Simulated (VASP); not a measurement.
Here is a VASP 6.6.1 calculation.

INCAR

```
SYSTEM = Hf3H8
PREC = Accurate
ENCUT = 520
EDIFF = 1E-6
ISMEAR = 0
SIGMA = 0.1
LREAL = .FALSE.
LASPH = .TRUE.
NELM = 60
ALGO = Normal
ISIF = 2
LWAVE = .FALSE.
LCHARG = .FALSE.
GGA = PE
NBANDS = 30
```

The input KPOINTS:

```
regular mesh
0
G
  8 8 8
  0 0 0
```

Contents of POSCAR:

```
Hf3H8
1.0
    4.6542751000      0.0000000000      0.0000000000
    0.0000000000      4.6542751000      0.0000000000
    0.0000000000      0.0000000000      4.6542751000
Hf H
3 8
Direct
    0.5000000000      0.0000000000      0.0000000000
    0.0000000000      0.5000000000      0.0000000000
    0.0000000000      0.0000000000      0.5000000000
    0.7452130000      0.7452130000      0.7452130000
    0.2547870000      0.2547870000      0.7452130000
    0.2547870000      0.7452130000      0.2547870000
    0.7452130000      0.2547870000      0.2547870000
    0.7452130000      0.7452130000      0.2547870000
    0.2547870000      0.2547870000      0.2547870000
    0.7452130000      0.2547870000      0.7452130000
    0.2547870000      0.7452130000      0.7452130000
```

Potentials or basis: VASP PAW PBE potentials, release 64 (Hf_pv, H).

Launch:

```sh
$ cat potpaw_PBE.64/Hf_pv/POTCAR potpaw_PBE.64/H/POTCAR > POTCAR
$ mpirun -np 1 vasp_std > vasp.out
```

**Question.** Predict the pressure.

**Answer.** -0.7 GPa.

**Question.** Predict the largest force.

**Answer.** 0.013 eV/Å.

Forces on the atoms (eV/Å):
```
Hf   0.000  0.000  0.000
Hf   0.000  0.000  0.000
Hf   0.000  0.000  0.000
H    0.007  0.007  0.007
H   -0.007 -0.007  0.007
H   -0.007  0.007 -0.007
H    0.007 -0.007 -0.007
H    0.007  0.007 -0.007
H   -0.007 -0.007 -0.007
H    0.007 -0.007  0.007
H   -0.007  0.007  0.007
```

Run time: the PBE single point behind this (11 atoms in its input) needed 1.7 min of wall time on one MPI rank of Intel Xeon 8259CL. The host was shared with other jobs.
